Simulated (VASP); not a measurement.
# Y2Sn5 (P1) in VASP: single point with PBE

Aim: the single point of Y2Sn5 with PBE.

All numbers are computed with VASP 6.6.1; they aren't measurements. Logs are shortened: lines on timing, memory, paths and dates and some standing lists are left out, and cuts for length are marked.

### Step 1. The cell of the first run

The typed cell holds 7 atoms: a = 4.665 Å, b = 4.665 Å, c = 9.331 Å, α = 90.00°, β = 90.00°, γ = 90.00°.

### Step 2. Single point, PBE

INCAR

```
SYSTEM = Y2Sn5
  ALGO = Normal
  EDIFF = 1E-6
  ENCUT = 400
  GGA = PE
  GGA_COMPAT = .FALSE.
  ISIF = 2
  ISMEAR = 1
  LASPH = .TRUE.
  LCHARG = .FALSE.
  LREAL = .FALSE.
  LWAVE = .FALSE.
  NBANDS = 55
  NELM = 120
  PREC = Accurate
  SIGMA = 0.15
```

KPOINTS

```
k-points
0
G
  3 3 2
  0 0 0
```

POSCAR

```
Y2Sn5
1.0
    4.6652950000      0.0000000000      0.0000000000
    0.0000000000      4.6652950000      0.0000000000
    0.0000000000      0.0000000000      9.3305900000
Sn Y
5 2
Direct
    0.0003926869      0.5000311877      0.2490749245
    0.5009012292      0.0005875298      0.2489181284
    0.5010924282      0.4999767432     -0.0206643953
   -0.4989114300      0.4999881036      0.5193865554
    0.5013359284      0.0002990165      0.7490093338
    0.0011576974     -0.0002435001     -0.0011420500
    0.0011298321     -0.0002477871      0.4991229922
```

Potentials or basis: VASP PAW PBE potentials, release 64 (Sn_d, Y_sv).

Command:

```bash
> cat potpaw_PBE.64/Sn_d/POTCAR potpaw_PBE.64/Y_sv/POTCAR > POTCAR
> mpirun -np 1 vasp_std > vasp.out
```

OUTCAR:

```text
SYSTEM = Y2Sn5
   EDIFF = 1E-6
   ENCUT = 400
   GGA = PE
   ISIF = 2
   ISMEAR = 1
   LASPH = .TRUE.
   LREAL = .FALSE.
   NELM = 120
   PREC = Accurate

 ion  position               nearest neighbor table
   1  0.000  0.500  0.249-   2 3.30   7 3.30   2 3.30   2 3.30   6 3.30   7 3.30   6 3.30   2 3.30
                             3 3.43   4 3.43   3 3.43   4 3.44
   2  0.501  0.001  0.249-   1 3.30   6 3.30   1 3.30   1 3.30   7 3.30   6 3.30   7 3.30   1 3.30
                             3 3.43   3 3.43   4 3.43   4 3.44
   3  0.501  0.500  0.979-   5 3.17   5 3.17   6 3.30   6 3.30   6 3.30   6 3.30   2 3.43   1 3.43
                             2 3.43   1 3.43
   4  0.501  0.500  0.519-   5 3.17   5 3.17   7 3.30   7 3.30   7 3.30   7 3.31   1 3.43   2 3.43
                             1 3.44   2 3.44
   5  0.501  0.000  0.749-   4 3.17   4 3.17   3 3.17   3 3.17   6 3.30   7 3.30   6 3.30   7 3.30

   6  0.001  1.000  0.999-   5 3.30   2 3.30   5 3.30   1 3.30   2 3.30   1 3.30   3 3.30   3 3.30
                             3 3.30   3 3.30
   7  0.001  1.000  0.499-   5 3.30   1 3.30   5 3.30   2 3.30   1 3.30   2 3.30   4 3.30   4 3.30
                             4 3.30   4 3.31

  LATTYP: Found a simple tetragonal cell.
 ALAT       =     4.6652950000
 C/A-ratio  =     2.0000000000

  Lattice vectors:

 A1 = (   4.6652950000,   0.0000000000,   0.0000000000)
 A2 = (   0.0000000000,   4.6652950000,   0.0000000000)
 A3 = (   0.0000000000,   0.0000000000,   9.3305900000)

Analysis of symmetry for initial positions (statically):
=====================================================================
 Subroutine PRICEL returns:
 Original cell was already a primitive cell.

 Routine SETGRP: Setting up the symmetry group for a
 simple tetragonal supercell.

 Subroutine GETGRP returns: Found  1 space group operations
 (whereof  1 operations were pure point group operations)
 out of a pool of 16 trial point group operations.

The static configuration has the point symmetry C_1 .

Analysis of symmetry for dynamics (positions and initial velocities):
=====================================================================
 Subroutine PRICEL returns:
 Original cell was already a primitive cell.

 Routine SETGRP: Setting up the symmetry group for a
 simple tetragonal supercell.

 Subroutine GETGRP returns: Found  1 space group operations
 (whereof  1 operations were pure point group operations)
 out of a pool of 16 trial point group operations.

The dynamic configuration has the point symmetry C_1 .

 Subroutine INISYM returns: Found  1 space group operations
 (whereof  1 operations are pure point group operations),
 and found     1 'primitive' translations

----------------------------------------------------------------------------------------

                                     Primitive cell

  volume of cell :     203.0801

  direct lattice vectors                    reciprocal lattice vectors
     4.665295000  0.000000000  0.000000000     0.214348717  0.000000000  0.000000000
     0.000000000  4.665295000  0.000000000     0.000000000  0.214348717  0.000000000
     0.000000000  0.000000000  9.330590000     0.000000000  0.000000000  0.107174359

  length of vectors
     4.665295000  4.665295000  9.330590000     0.214348717  0.214348717  0.107174359

  position of ions in fractional coordinates (direct lattice)
     0.000392687  0.500031188  0.249074925
     0.500901229  0.000587530  0.248918128
     0.501092428  0.499976743  0.979335605
     0.501088570  0.499988104  0.519386555
     0.501335928  0.000299017  0.749009334
     0.001157697  0.999756500  0.998857950
     0.001129832  0.999752213  0.499122992

  ion indices of the primitive-cell ions
   primitive index   ion index
                 1           1
                 2           2
                 3           3
                 4           4
                 5           5
                 6           6
                 7           7

----------------------------------------------------------------------------------------

 KPOINTS: k-points

Automatic generation of k-mesh.
 Grid dimensions read from file:
 generate k-points for:    3    3    2

 Generating k-lattice:

  Cartesian coordinates                     Fractional coordinates (reciprocal lattice)
     0.071449572  0.000000000  0.000000000     0.333333333  0.000000000  0.000000000
     0.000000000  0.071449572  0.000000000     0.000000000  0.333333333  0.000000000
     0.000000000  0.000000000  0.053587179     0.000000000  0.000000000  0.500000000

  Length of vectors
     0.071449572  0.071449572  0.053587179

  Shift w.r.t. Gamma in fractional coordinates (k-lattice)
     0.000000000  0.000000000  0.000000000

 Subroutine IBZKPT returns following result:
 ===========================================

 Found     10 irreducible k-points:

 Following reciprocal coordinates:
            Coordinates               Weight
  0.000000  0.000000  0.000000      1.000000
  0.333333  0.000000  0.000000      2.000000
  0.000000  0.333333  0.000000      2.000000
  0.333333  0.333333  0.000000      2.000000
 -0.333333  0.333333  0.000000      2.000000
  0.000000  0.000000  0.500000      1.000000
  0.333333  0.000000  0.500000      2.000000
  0.000000  0.333333  0.500000      2.000000
  0.333333  0.333333  0.500000      2.000000
 -0.333333  0.333333  0.500000      2.000000
   k-points           NKPTS =     10   k-points in BZ     NKDIM =     10   number of bands    NBANDS=     55
   number of dos      NEDOS =    301   number of ions     NIONS =      7
   total plane-waves  NPLWV =  57600
   dimension x,y,z NGX =    30 NGY =   30 NGZ =   64
   dimension x,y,z NGXF=    60 NGYF=   60 NGZF=  128
   ions per type =               5   2
   NGX,Y,Z   is equivalent  to a cutoff of  10.69, 10.69, 11.40 a.u.
   NGXF,Y,Z  is equivalent  to a cutoff of  21.38, 21.38, 22.81 a.u.
 SYSTEM =  Y2Sn5
   PREC   = accura    normal or accurate (medium, high low for compatibility)
   ISTART =      0    job   : 0-new  1-cont  2-samecut
   ICHARG =      2    charge: 1-file 2-atom 10-const
   ISPIN  =      1    spin polarized calculation?
   LNONCOLLINEAR =      F non collinear calculations
   LSORBIT =      F    spin-orbit coupling
   LASPH  =      T    aspherical Exc in radial PAW
   ENCUT  =  400.0 eV  29.40 Ry    5.42 a.u.   7.61  7.61 15.22*2*pi/ulx,y,z
   NELM   =    120;   NELMIN=  2; NELMDL= -5     # of ELM steps
   EDIFF  = 0.1E-05   stopping-criterion for ELM
   LREAL  =      F    real-space projection
[... 7 lines left out ...]
   TEBEG  =    0.0;   TEEND  =   0.0 temperature during run
   PSTRESS=    0.0 pullay stress
   NELECT =      92.0000    total number of electrons
   NUPDOWN=      -1.0000    fix difference up-down
   EMIN   =  10.00;   EMAX   =-10.00  energy-range for DOS
   EFERMI =   0.00;   METHOD = LEGACY
   ISMEAR =     1;   SIGMA  =   0.15  broadening in eV -4-tet -1-fermi 0-gaus
   EFERMI_NEDOS =   21; number of points for ismear=-14 and -15
   IALGO  =     38    algorithm
   IMIX   =      4    mixing-type and parameters
     AMIX     =   0.40;   BMIX     =  1.00
     AMIX_MAG =   1.60;   BMIX_MAG =  1.00
  volume/ion in A,a.u.               =      29.01       195.78
  Fermi-wavevector in a.u.,A,eV,Ry     =   1.257327  2.376004 21.509067  1.580872
  Thomas-Fermi vector in A             =   2.390992
   LORBIT       =      0    0 simple, 1 ext, 2 COOP (PROOUT), +10 PAW based schemes
   GGA     = PE    functional components
   LHFCALC =     F    Hartree Fock is set to
   AEXX    =    0.0000 exact exchange contribution
   IVDW    =     0    specifies the selected vdW correction
   LEPSILON=     F    determine dielectric tensor
   LRPA    =     F    only Hartree local field effects (RPA)
 non-spin polarized calculation
 Methfessel and Paxton  Order N= 1 SIGMA  =   0.15
  energy-cutoff  :      400.00
  volume of cell :      203.08
 maximum number of plane-waves:      3704
 NGX is ok and might be reduce to    30
   NGX = 15   NGY = 15   NGZ = 31

 number of electron      91.9999996 magnetization

 Free energy of the ion-electron system (eV)
  ---------------------------------------------------
  ext. energy  EPLUGINS =         0.00000000
  ---------------------------------------------------
  free energy    TOTEN  =       -35.34305482 eV

  energy without entropy =      -35.32876999  energy(sigma->0) =      -35.33829321

 E-fermi :   6.3720     XC(G=0):  -9.9147

 val. band max:        6.3650805641   @ k =   0.0000   0.0000   0.0000
 cond. band min:       6.3901648227   @ k =  -0.3333   0.3333   0.0000
 fundamental gap:      0.0250842586
 Fermi energy:         6.3719678952

 k-point     1 :       0.0000    0.0000    0.0000
  band No.  band energies     occupation
      1     -36.8691      2.00000
      2     -36.8671      2.00000
      3     -16.9000      2.00000
      4     -16.8645      2.00000
      5     -16.8637      2.00000
      6     -16.8571      2.00000
[... 47 lines left out ...]
     54       8.2439     -0.00000
     55       8.7540     -0.00000

 k-point     2 :       0.3333    0.0000    0.0000
  band No.  band energies     occupation
      1     -36.8686      2.00000
      2     -36.8667      2.00000
      3     -16.8920      2.00000
      4     -16.8823      2.00000
      5     -16.8777      2.00000
      6     -16.8741      2.00000
[... 47 lines left out ...]
     54       8.8338     -0.00000
     55       9.2711     -0.00000

 k-point     3 :       0.0000    0.3333    0.0000
  band No.  band energies     occupation
      1     -36.8686      2.00000
      2     -36.8667      2.00000
      3     -16.8954      2.00000
      4     -16.8763      2.00000
      5     -16.8743      2.00000
      6     -16.8740      2.00000
[... 47 lines left out ...]
     54       8.5018     -0.00000
     55       9.3152     -0.00000

 k-point     4 :       0.3333    0.3333    0.0000
  band No.  band energies     occupation
      1     -36.8681      2.00000
      2     -36.8663      2.00000
      3     -16.8873      2.00000
      4     -16.8811      2.00000
      5     -16.8800      2.00000
      6     -16.8749      2.00000
[... 47 lines left out ...]
     54       8.8562     -0.00000
     55       8.9599     -0.00000

 k-point     5 :      -0.3333    0.3333    0.0000
  band No.  band energies     occupation
      1     -36.8681      2.00000
      2     -36.8663      2.00000
      3     -16.8873      2.00000
      4     -16.8811      2.00000
      5     -16.8800      2.00000
      6     -16.8749      2.00000
[... 47 lines left out ...]
     54       8.8562     -0.00000
     55       8.9599     -0.00000

 k-point     6 :       0.0000    0.0000    0.5000
  band No.  band energies     occupation
      1     -36.8690      2.00000
      2     -36.8672      2.00000
      3     -16.8867      2.00000
      4     -16.8772      2.00000
      5     -16.8583      2.00000
      6     -16.8573      2.00000
[... 47 lines left out ...]
     54       8.7077     -0.00000
     55       9.0946     -0.00000

 k-point     7 :       0.3333    0.0000    0.5000
  band No.  band energies     occupation
      1     -36.8685      2.00000
      2     -36.8667      2.00000
      3     -16.8889      2.00000
      4     -16.8859      2.00000
      5     -16.8774      2.00000
      6     -16.8739      2.00000
[... 47 lines left out ...]
     54       8.6798     -0.00000
     55       8.7353     -0.00000

 k-point     8 :       0.0000    0.3333    0.5000
  band No.  band energies     occupation
      1     -36.8685      2.00000
      2     -36.8667      2.00000
      3     -16.8847      2.00000
      4     -16.8822      2.00000
      5     -16.8749      2.00000
      6     -16.8713      2.00000
[... 47 lines left out ...]
     54       9.3448     -0.00000
     55       9.4310      0.00000

 k-point     9 :       0.3333    0.3333    0.5000
  band No.  band energies     occupation
      1     -36.8681      2.00000
      2     -36.8663      2.00000
      3     -16.8882      2.00000
      4     -16.8861      2.00000
      5     -16.8745      2.00000
      6     -16.8736      2.00000
[... 47 lines left out ...]
     54       9.0101     -0.00000
     55       9.0587     -0.00000

 k-point    10 :      -0.3333    0.3333    0.5000
  band No.  band energies     occupation
      1     -36.8681      2.00000
      2     -36.8663      2.00000
      3     -16.8882      2.00000
      4     -16.8861      2.00000
      5     -16.8745      2.00000
      6     -16.8736      2.00000
[... 47 lines left out ...]
     54       8.9905     -0.00000
     55       9.0580     -0.00000

------------------------ aborting loop because EDIFF is reached ----------------------------------------

  FORCE on cell =-STRESS in cart. coord.  units (eV):
  Direction    XX          YY          ZZ          XY          YZ          ZX
  --------------------------------------------------------------------------------------
  -------------------------------------------------------------------------------------
  Total       -2.4296323     -1.4793203     -2.9795193      0.0000171     -0.0000288      0.0001123
  in kB      -19.1683094    -11.6709303    -23.5065802      0.0001352     -0.0002268      0.0008856
  external PRESSURE =     -18.1152733 kB  Pullay stress =       0.0000000 kB

 VOLUME and BASIS-vectors are now :
 -----------------------------------------------------------------------------
  energy-cutoff  :      400.00
  volume of cell :      203.08
      direct lattice vectors                 reciprocal lattice vectors
     4.665295000  0.000000000  0.000000000     0.214348717  0.000000000  0.000000000
     0.000000000  4.665295000  0.000000000     0.000000000  0.214348717  0.000000000
     0.000000000  0.000000000  9.330590000     0.000000000  0.000000000  0.107174359

 POSITION                                       TOTAL-FORCE (eV/Angst)
 -----------------------------------------------------------------------------------
      0.00183      2.33279      2.32402         0.003706     -0.001120      0.001008
      2.33685      0.00274      2.32255        -0.000235     -0.002189      0.002557
      2.33774      2.33254      9.13778        -0.000623     -0.001268     -0.004861
      2.33773      2.33259      4.84618        -0.000973     -0.001430     -0.000171
      2.33888      0.00140      6.98870        -0.000654     -0.001542      0.000462
      0.00540      4.66416      9.31993        -0.000887      0.003697      0.010633
      0.00527      4.66414      4.65711        -0.000334      0.003851     -0.009628
 -----------------------------------------------------------------------------------
    total drift:                                0.000702      0.000272     -0.001095

  FREE ENERGIE OF THE ION-ELECTRON SYSTEM (eV)
  ---------------------------------------------------
  free  energy   TOTEN  =       -35.3430548160 eV

  energy  without entropy=      -35.3287699862  energy(sigma->0) =      -35.33829321
```

Wall time 70 s (1 thread of Intel Xeon 8481C, shared host); peak memory 0.26 GiB.

What came out:

* Free energy: -35.3431 eV
* Pressure: -1.8 GPa
* Largest force: 0.011 eV/Å
* Band gap on the k mesh: zero (bands 46 and 47 overlap by 0.34 eV)

Forces in eV/Å, atoms in the order of the input:
```
Sn   0.004 -0.001  0.001
Sn   0.000 -0.002  0.003
Sn  -0.001 -0.001 -0.005
Sn  -0.001 -0.001  0.000
Sn  -0.001 -0.002  0.000
Y   -0.001  0.004  0.011
Y    0.000  0.004 -0.010
```

Levels at points of the mesh, in eV from the Fermi level:
| k point | band 42 | band 43 | band 44 | band 45 | band 46 | band 47 | band 48 | band 49 | band 50 | band 51 |
| --- | --- | --- | --- | --- | --- | --- | --- | --- | --- | --- |
| (0.00, 0.00, 0.00) | -1.35 | -1.33 | -1.18 | -0.01 | 0.06 | 0.26 | 0.75 | 1.49 | 1.52 | 1.60 |
| (0.00, 0.00, 0.50) | -1.52 | -1.14 | -1.03 | -1.01 | 0.36 | 0.49 | 0.66 | 0.78 | 1.20 | 1.56 |

Caveat: the k points lie up to 0.45 Å⁻¹ apart; spin-orbit coupling is left out, which moves the levels of the heavy elements.

The gap in the log of VASP goes by the Fermi energy; the results here count the filled bands.